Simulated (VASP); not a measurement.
Wanted: the native input for a VASP 6.6.1 run.

```
Task                   : single point
Functional             : PBE
Potentials or basis    : VASP PAW PBE potentials, release 64 (Cr_pv)
Cutoff                 : 520 eV
k mesh                 : 24 × 24 × 24
Occupations            : gaussian, width 0.15 eV
Spin                   : no spin polarisation
Dipole correction      : no
Further INCAR settings : ALGO = Fast; EDIFF = 1e-06; NBANDS = 12
```

The structure of Cr lies in POSCAR:

```
Cr
1.0
   -1.4996280000      1.4996280000      1.4996280000
    1.4996280000     -1.4996280000      1.4996280000
    1.4996280000      1.4996280000     -1.4996280000
Cr
1
Direct
    0.0000000000      0.0000000000      0.0000000000
```

This cell differs from its parent crystal: strain +0.040 along x and y, +0.040 along z.

One way to write it, as run:

INCAR

```
  ALGO = Fast
  EDIFF = 1E-6
  ENCUT = 520
  GGA = PE
  ISIF = 2
  ISMEAR = 0
  LASPH = True
  LCHARG = False
  LREAL = False
  LWAVE = False
  NBANDS = 12
  NELM = 100
  PREC = Accurate
  SIGMA = 0.15
```

KPOINTS

```
k-points
0
Gamma
  24 24 24
```

Potentials or basis: VASP PAW PBE potentials, release 64 (Cr_pv).

Run with:

```bash
$ cat potpaw_PBE.64/Cr_pv/POTCAR > POTCAR
$ mpirun -np 1 vasp_std > vasp.out
```

It gave:

```
Pressure               : -28.8 GPa
Band gap on the k mesh : zero (band 6 reaches 10.86 eV, above the bottom of band 7 at 8.16 eV)
```

Caveat: the cell differs from its parent crystal (strain +0.040 along x and y, +0.040 along z); the run has no spin polarisation.

Wall time 22 s on 1 thread of Intel(R) Xeon(R) 6975P-C (Granite Rapids), with other jobs on the host, peak memory 0.17 GiB.
